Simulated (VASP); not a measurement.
# Pr2B (P6/mmm) in VASP: relaxation of cell and atoms with PBE

Aim: the relaxation of cell and atoms of Pr2B with PBE.

Everything below comes from runs of VASP 6.6.1. Logs are shortened: lines on timing, memory, paths and dates and some standing lists are left out, and cuts for length are marked.

### 1 The cell of the first run

The structure is hexagonal, space group P6/mmm (No. 191). The conventional cell has a = 6.982 Å, b = 6.982 Å, c = 3.757 Å, α = 90.00°, β = 90.00°, γ = 120.00°. Within 3.6 Å of Pr (site symmetry mmm) lie 4 B at 2.76 Å and 4 Pr at 3.49 Å. Pr (site symmetry 6/mmm) has 14 Pr at 3.76 to 3.96 Å and 6 B at 4.03 Å within 4.9 Å. B (site symmetry -6m2) has 6 Pr at 2.76 Å within 3.6 Å.

The cell was generated, and may not be a known phase.

### 2 Relaxation of cell and atoms, PBE

Input file INCAR:

```
SYSTEM = Pr2B
PREC     = Accurate       ! precision mode
ENCUT    = 500            ! plane-wave cutoff, eV
EDIFF    = 1E-7           ! SCF threshold, eV
ISMEAR   = 0              ! smearing method
SIGMA    = 0.1            ! smearing width, eV
LREAL    = .FALSE.        ! projectors in reciprocal space
LASPH    = .TRUE.         ! aspherical terms in the spheres
NELM     = 200            ! most SCF steps
ALGO     = Normal         ! electronic algorithm
ISIF     = 3              ! what is computed and relaxed
LWAVE    = .FALSE.        ! write WAVECAR
LCHARG   = .FALSE.        ! write CHGCAR
GGA      = PE             ! functional
IBRION   = 2              ! ionic algorithm
NSW      = 100            ! ionic steps
EDIFFG   = -0.01          ! ionic threshold
GGA_COMPAT= .FALSE.      
NELMIN   = 4            
LMAXMIX  = 6              ! l up to which the mixer works
```

Input file KPOINTS:

```
Automatic mesh
0
G
  6 6 8
  0 0 0
```

Input file POSCAR:

```
Pr2B
1.0
    6.9820020486      0.0000000000      0.0000000000
   -3.4910010243      6.0465911433      0.0000000000
    0.0000000000      0.0000000000      3.7569932416
Pr B
4 2
Direct
    0.0000000000      0.5000000000      0.5000000000
    0.5000000000      0.0000000000      0.5000000000
    0.5000000000      0.5000000000      0.5000000000
    0.0000000000      0.0000000000      0.0000000000
    0.6666666667      0.3333333333      0.0000000000
    0.3333333333      0.6666666667      0.0000000000
```

Potentials or basis: VASP PAW PBE potentials, release 64 (Pr_3, B), 4f in core.

On the command line:

```bash
$ cat potpaw_PBE.64/Pr_3/POTCAR potpaw_PBE.64/B/POTCAR > POTCAR
$ mpirun -np 1 vasp_std > vasp.out
```

OUTCAR:

```text
SYSTEM = Pr2B
   PREC = Accurate
   ENCUT = 500
   EDIFF = 1E-7
   ISMEAR = 0
   LREAL = .FALSE.
   LASPH = .TRUE.
   NELM = 200
   ISIF = 3
   GGA = PE
   IBRION = 2
   NSW = 100
   EDIFFG = -0.01
   NELMIN = 4

 ion  position               nearest neighbor table
   1  0.000  0.500  0.500-   5 2.76   6 2.76   5 2.76   6 2.76   2 3.49   2 3.49   3 3.49   3 3.49

   2  0.500  0.000  0.500-   5 2.76   6 2.76   5 2.76   6 2.76   1 3.49   3 3.49   3 3.49   1 3.49

   3  0.500  0.500  0.500-   5 2.76   6 2.76   5 2.76   6 2.76   2 3.49   2 3.49   1 3.49   1 3.49

   4  0.000  0.000  0.000-
   5  0.667  0.333  0.000-   2 2.76   2 2.76   1 2.76   1 2.76   3 2.76   3 2.76
   6  0.333  0.667  0.000-   2 2.76   2 2.76   1 2.76   1 2.76   3 2.76   3 2.76

  LATTYP: Found a hexagonal cell.
 ALAT       =     6.9820020486
 C/A-ratio  =     0.5380968403

  Lattice vectors:

 A1 = (   6.9820020486,   0.0000000000,   0.0000000000)
 A2 = (  -3.4910010243,   6.0465911433,   0.0000000000)
 A3 = (   0.0000000000,   0.0000000000,   3.7569932416)

Analysis of symmetry for initial positions (statically):
=====================================================================
 Subroutine PRICEL returns:
 Original cell was already a primitive cell.

 Routine SETGRP: Setting up the symmetry group for a
 hexagonal supercell.

 Subroutine GETGRP returns: Found 24 space group operations
 (whereof 24 operations were pure point group operations)
 out of a pool of 24 trial point group operations.

The static configuration has the point symmetry D_6h.

Analysis of symmetry for dynamics (positions and initial velocities):
=====================================================================
 Subroutine PRICEL returns:
 Original cell was already a primitive cell.

 Routine SETGRP: Setting up the symmetry group for a
 hexagonal supercell.

 Subroutine GETGRP returns: Found 24 space group operations
 (whereof 24 operations were pure point group operations)
 out of a pool of 24 trial point group operations.

The dynamic configuration has the point symmetry D_6h.

 Subroutine INISYM returns: Found 24 space group operations
 (whereof 24 operations are pure point group operations),
 and found     1 'primitive' translations

----------------------------------------------------------------------------------------

                                     Primitive cell

  volume of cell :     158.6102

  direct lattice vectors                    reciprocal lattice vectors
     6.982002049  0.000000000  0.000000000     0.143225395  0.082691220  0.000000000
    -3.491001024  6.046591143  0.000000000     0.000000000  0.165382441  0.000000000
     0.000000000  0.000000000  3.756993242     0.000000000  0.000000000  0.266170295

  length of vectors
     6.982002049  6.982002049  3.756993242     0.165382441  0.165382441  0.266170295

  position of ions in fractional coordinates (direct lattice)
     0.000000000  0.500000000  0.500000000
     0.500000000  0.000000000  0.500000000
     0.500000000  0.500000000  0.500000000
     0.000000000  0.000000000  0.000000000
     0.666666667  0.333333333  0.000000000
     0.333333333  0.666666667  0.000000000

  ion indices of the primitive-cell ions
   primitive index   ion index
                 1           1
                 2           2
                 3           3
                 4           4
                 5           5
                 6           6

----------------------------------------------------------------------------------------

 KPOINTS: Automatic mesh

Automatic generation of k-mesh.
 Grid dimensions read from file:
 generate k-points for:    6    6    8

 Generating k-lattice:

  Cartesian coordinates                     Fractional coordinates (reciprocal lattice)
     0.023870899  0.013781870  0.000000000     0.166666667  0.000000000  0.000000000
     0.000000000  0.027563740  0.000000000     0.000000000  0.166666667  0.000000000
     0.000000000  0.000000000  0.033271287     0.000000000  0.000000000  0.125000000

  Length of vectors
     0.027563740  0.027563740  0.033271287

  Shift w.r.t. Gamma in fractional coordinates (k-lattice)
     0.000000000  0.000000000  0.000000000

 Subroutine IBZKPT returns following result:
 ===========================================

 Found     35 irreducible k-points:

 Following reciprocal coordinates:
            Coordinates               Weight
  0.000000  0.000000  0.000000      1.000000
  0.166667  0.000000  0.000000      6.000000
  0.333333  0.000000  0.000000      6.000000
  0.500000  0.000000  0.000000      3.000000
  0.166667  0.166667  0.000000      6.000000
  0.333333  0.166667  0.000000     12.000000
[... 16 lines left out ...]
  0.166667  0.000000  0.375000     12.000000
  0.333333  0.000000  0.375000     12.000000
 [... further k-points ...]
   k-points           NKPTS =     35   k-points in BZ     NKDIM =     35   number of bands    NBANDS=     30
   number of dos      NEDOS =    301   number of ions     NIONS =      6
   total plane-waves  NPLWV =  81648
   dimension x,y,z NGX =    54 NGY =   54 NGZ =   28
   dimension x,y,z NGXF=   108 NGYF=  108 NGZF=   56
   ions per type =               4   2
   NGX,Y,Z   is equivalent  to a cutoff of  12.86, 12.86, 12.39 a.u.
   NGXF,Y,Z  is equivalent  to a cutoff of  25.72, 25.72, 24.78 a.u.
 SYSTEM =  Pr2B
   PREC   = accura    normal or accurate (medium, high low for compatibility)
   ISTART =      0    job   : 0-new  1-cont  2-samecut
   ICHARG =      2    charge: 1-file 2-atom 10-const
   ISPIN  =      1    spin polarized calculation?
   LNONCOLLINEAR =      F non collinear calculations
   LSORBIT =      F    spin-orbit coupling
   LASPH  =      T    aspherical Exc in radial PAW
   ENCUT  =  500.0 eV  36.75 Ry    6.06 a.u.  12.73 12.73  6.85*2*pi/ulx,y,z
   NELM   =    200;   NELMIN=  4; NELMDL= -5     # of ELM steps
   EDIFF  = 0.1E-06   stopping-criterion for ELM
   LREAL  =      F    real-space projection
   EDIFFG = -.1E-01   stopping-criterion for IOM
   NSW    =    100    number of steps for IOM
   IBRION =      2    ionic relax: 0-MD 1-quasi-New 2-CG
   NFREE  =      1    steps in history (QN), initial steepest desc. (CG)
   ISIF   =      3    stress and relaxation
   ISYM   =      2    0-nonsym 1-usesym 2-fastsym
   POTIM  = 0.5000    time-step for ionic-motion
   TEBEG  =    0.0;   TEEND  =   0.0 temperature during run
   PSTRESS=    0.0 pullay stress
   NELECT =      50.0000    total number of electrons
   NUPDOWN=      -1.0000    fix difference up-down
   EMIN   =  10.00;   EMAX   =-10.00  energy-range for DOS
   EFERMI =   0.00;   METHOD = LEGACY
   ISMEAR =     0;   SIGMA  =   0.10  broadening in eV -4-tet -1-fermi 0-gaus
   EFERMI_NEDOS =   21; number of points for ismear=-14 and -15
   IALGO  =     38    algorithm
   IMIX   =      4    mixing-type and parameters
     AMIX     =   0.40;   BMIX     =  1.00
     AMIX_MAG =   1.60;   BMIX_MAG =  1.00
  volume/ion in A,a.u.               =      26.44       178.39
  Fermi-wavevector in a.u.,A,eV,Ry     =   1.114178  2.105491 16.890166  1.241392
  Thomas-Fermi vector in A             =   2.250770
   LORBIT       =      0    0 simple, 1 ext, 2 COOP (PROOUT), +10 PAW based schemes
   GGA     = PE    functional components
   LHFCALC =     F    Hartree Fock is set to
   AEXX    =    0.0000 exact exchange contribution
   IVDW    =     0    specifies the selected vdW correction
   LEPSILON=     F    determine dielectric tensor
   LRPA    =     F    only Hartree local field effects (RPA)
 conjugate gradient relaxation of ions
 non-spin polarized calculation
 Gauss-broadening in eV      SIGMA  =   0.10
  energy-cutoff  :      500.00
  volume of cell :      158.61
 maximum number of plane-waves:      4051
 NGX is ok and might be reduce to    54
   NGX = 25   NGY = 25   NGZ = 13

--------------------------------------- Ionic step        1  -------------------------------------------

 number of electron      50.0000001 magnetization

 Free energy of the ion-electron system (eV)
  ---------------------------------------------------
  ext. energy  EPLUGINS =         0.00000000
  ---------------------------------------------------
  free energy    TOTEN  =       -31.00221832 eV

  energy without entropy =      -30.97662897  energy(sigma->0) =      -30.98942364

------------------------ aborting loop because EDIFF is reached ----------------------------------------

  FORCE on cell =-STRESS in cart. coord.  units (eV):
  Direction    XX          YY          ZZ          XY          YZ          ZX
  --------------------------------------------------------------------------------------
  -------------------------------------------------------------------------------------
  Total        0.7981447      0.7981447      0.2777177      0.0000000     -0.0000000      0.0000000
  in kB        8.0623418      8.0623418      2.8053247      0.0000000     -0.0000000      0.0000000
  external PRESSURE =       6.3100028 kB  Pullay stress =       0.0000000 kB
[... 145 lines left out ...]
  energy  without entropy=      -30.9821279132  energy(sigma->0) =      -30.99488119

--------------------------------------- Ionic step        5  -------------------------------------------

 number of electron      50.0000001 magnetization

 Free energy of the ion-electron system (eV)
  ---------------------------------------------------
  ext. energy  EPLUGINS =         0.00000000
  ---------------------------------------------------
  free energy    TOTEN  =       -31.00770767 eV

  energy without entropy =      -30.98233498  energy(sigma->0) =      -30.99502133

 E-fermi :   3.4289     XC(G=0):  -9.7783

 val. band max:        3.4240967876   @ k =   0.1667   0.0000   0.5000
 cond. band min:       3.4313387947   @ k =   0.5000   0.0000   0.0000
 fundamental gap:      0.0072420071
 Fermi energy:         3.4288590456

 k-point     1 :       0.0000    0.0000    0.0000
  band No.  band energies     occupation
      1     -33.3937      2.00000
      2     -32.3891      2.00000
      3     -32.2594      2.00000
      4     -32.2594      2.00000
      5     -15.4453      2.00000
      6     -15.4453      2.00000
[... 781 lines left out ...]
     29       4.8201      0.00000
     30       4.8909      0.00000

 [... further k-points ...]

------------------------ aborting loop because EDIFF is reached ----------------------------------------

  FORCE on cell =-STRESS in cart. coord.  units (eV):
  Direction    XX          YY          ZZ          XY          YZ          ZX
  --------------------------------------------------------------------------------------
  -------------------------------------------------------------------------------------
  Total        0.0018159      0.0018159     -0.0044554      0.0000000      0.0000000      0.0000000
  in kB        0.0181105      0.0181105     -0.0444340      0.0000000      0.0000000      0.0000000
  external PRESSURE =      -0.0027376 kB  Pullay stress =       0.0000000 kB
[... 21 lines left out ...]
  FREE ENERGIE OF THE ION-ELECTRON SYSTEM (eV)
  ---------------------------------------------------
  free  energy   TOTEN  =       -31.0077076690 eV

  energy  without entropy=      -30.9823349846  energy(sigma->0) =      -30.99502133

 reached required accuracy - stopping structural energy minimisation
```

Wall time 6.3 min (1 thread of Intel Xeon 6975P-C (Granite Rapids), shared host); peak memory 0.35 GiB.

Results:

```yaml
Free_energy: -31.0077 eV
Relaxed_volume: 26.78 Å³/atom
Relaxed_cell: a = 7.032 Å, b = 7.032 Å, c = 3.751 Å, α = 90.00°, β = 90.00°, γ = 120.00°
Space_group_after_relaxing_to_0.1_Å: P6/mmm (No. 191)
Energy_gained_by_relaxing: 0.9 meV/atom
Ionic_steps: 5
Pressure_after_relaxing: 0.0 GPa
Band_gap_on_the_k_mesh: zero (bands 25 and 26 overlap by 1.08 eV)
```

The path:
| step | energy change (eV) | largest force (eV/Å) | pressure (GPa) | volume (Å³) |
| --- | --- | --- | --- | --- |
| 1 | 0.0000 | 0.0000 | 0.63 | 158.61 |
| 2 | -0.0047 | 0.0000 | -0.15 | 161.01 |
| 3 | -0.0048 | 0.0000 | -0.07 | 160.75 |
| 4 | -0.0054 | 0.0000 | -0.02 | 160.68 |
| 5 | -0.0055 | 0.0000 | 0.00 | 160.65 |

Final structure:
```yaml
crystal:
  lattice:
    - [7.03218, 0.00000, 0.00000]
    - [-3.51609, 6.09005, 0.00000]
    - [0.00000, 0.00000, 3.75122]
  atoms:
    - { symbol: Pr, position: [0.00000, 0.50000, 0.50000] }
    - { symbol: Pr, position: [0.50000, 0.00000, 0.50000] }
    - { symbol: Pr, position: [0.50000, 0.50000, 0.50000] }
    - { symbol: Pr, position: [0.00000, 0.00000, 0.00000] }
    - { symbol: B, position: [0.66667, 0.33333, 0.00000] }
    - { symbol: B, position: [0.33333, 0.66667, 0.00000] }
```

Levels at points of the mesh, in eV from the Fermi level:
| k point | band 22 | band 23 | band 24 | band 25 | band 26 | band 27 | band 28 | band 29 |
| --- | --- | --- | --- | --- | --- | --- | --- | --- |
| (0.00, 0.00, 0.00) | -1.28 | -0.76 | 0.14 | 0.14 | 0.56 | 0.56 | 0.95 | 1.61 |
| (0.50, 0.00, 0.00) | -0.87 | -0.58 | -0.51 | 0.00 | 0.25 | 0.34 | 0.41 | 0.92 |
| (0.00, 0.00, 0.50) | -0.56 | 0.04 | 0.04 | 0.22 | 0.22 | 0.30 | 0.30 | 1.26 |
| (0.50, 0.00, 0.50) | -1.29 | -0.70 | -0.59 | -0.51 | -0.12 | 0.74 | 1.15 | 1.36 |

Caveat: spin-orbit coupling is left out, which moves the levels of the heavy elements; the 4f electrons are frozen in the core, so they carry no moment and show no levels. Spin polarisation is off, so any magnetic state and its effect on volume and gap are missing.
